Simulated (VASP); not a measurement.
A run of VASP 6.6.1 is set up as follows.

Contents of INCAR:

```
  PREC = Accurate
  ENCUT = 600
  EDIFF = 1E-7
  ISMEAR = 0
  SIGMA = 0.02
  LREAL = F
  LASPH = T
  NELM = 120
  ALGO = Normal
  ISIF = 3
  LWAVE = F
  LCHARG = F
  GGA = CA
  IBRION = 2
  NSW = 70
  EDIFFG = -0.004
  PSTRESS = 9.999999999999999e-06
  GGA_COMPAT = F
  NELMIN = 4
```

File KPOINTS:

```
Automatic mesh
0
Gamma
  14 14 14
```

File POSCAR:

```
CaO
1.0
    0.0000000000      2.2931429288      2.2931429288
    2.2931429288      0.0000000000      2.2931429288
    2.2931429288      2.2931429288      0.0000000000
Ca O
1 1
Direct
    0.0000000000      0.0000000000      0.0000000000
    0.5000000000      0.5000000000      0.5000000000
```

Potentials or basis: VASP PAW LDA potentials, release 64 (Ca_sv, O).

Launch:

```bash
$ cat potpaw_LDA.64/Ca_sv/POTCAR potpaw_LDA.64/O/POTCAR > POTCAR
$ mpirun -np 1 vasp_std > vasp.out
```

Q: Estimate the space group after relaxing (to 0.1 Å).

A: Fm-3m (No. 225).

Q: What does it give for the band gap on the k mesh?

A: 3.42 eV (least direct gap 3.79 eV).

Q: What does it give for the relaxed volume?

A: 13.14 Å³/atom.

Q: Predict the relaxed cell.

A: a = 3.337 Å, b = 3.337 Å, c = 3.337 Å, α = 60.00°, β = 60.00°, γ = 60.00°.

Step by step:
| step | energy change (eV) | largest force (eV/Å) | pressure (GPa) | volume (Å³) |
| --- | --- | --- | --- | --- |
| 1 | 0.0000 | 0.0000 | 13.22 | 24.12 |
| 2 | -0.0515 | 0.0000 | -6.26 | 27.76 |
| 3 | -0.0821 | 0.0000 | -0.02 | 26.27 |

Caveat: the cell is relaxed towards a set pressure, so the run minimises the enthalpy, not the energy. A k mesh can miss the band edges.

The LDA cell relaxation behind this (2 atoms in its input) took 1.7 min on one MPI rank of Intel Xeon (Emerald Rapids). The host was shared, so the time is rough.
